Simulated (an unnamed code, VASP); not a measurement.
Two plane-wave programs on MgS

```xyz
2
Lattice="0.0000 2.5395 2.5395 2.5395 0.0000 2.5395 2.5395 2.5395 0.0000" Properties=species:S:1:pos:R:3 pbc="T T T"
Mg    0.0000    0.0000    0.0000
S     2.5395    2.5395    2.5395
```

Change from the starting cell: strained cell.

Alike in both runs: task relaxation of the atoms; functional LDA; k mesh 6 × 6 × 6; occupations gaussian, width 0.02 eV; no spin polarisation.

|  | VASP | unnamed code |
| --- | --- | --- |
| version | VASP 6.6.1 | unnamed code |
| potentials or method | VASP PAW LDA potentials, release 64 (Mg, S), cutoff 520 eV | scalar-relativistic, plane waves, PAW |
| valence electrons in the cell | 8 | 16 |

```csv
,VASP,unnamed code,unnamed code less VASP
"gap on the k mesh at the Fermi level, each at its own relaxed structure (eV)",2.71,2.71,-0.001
```

LDA's correlation is that of Perdew and Zunger in VASP and of Perdew and Wang (1992) in the unnamed code. VASP's potentials hold 8 valence electrons a cell and the unnamed code's 16, so a difference there can come from the potentials and not from the codes. The unnamed code's warnings: stress scf threshold loose.

Noted on VASP's run: the relaxation stopped at its first step, so nothing moved.

Time and hardware:

|  | VASP | unnamed code |
| --- | --- | --- |
| wall time | not given | 0.3 s |
| run on | 1 core | 4 threads |
| processor | AMD EPYC 7R43 (Zen 3) | Arm Neoverse V2 |
| launch command | `mpirun -np 1 vasp_std > vasp.out` | `dft run input.yaml --threads 4 --pin off --max-ram 10240MiB --backend cpu --events-out ev --progress --plain --runs-dir out` |

Each time is that of a single run on a shared host, so it is rough. The unnamed code's time covers its whole relaxation. The unnamed code was a development build. These times show the scale of the cost.
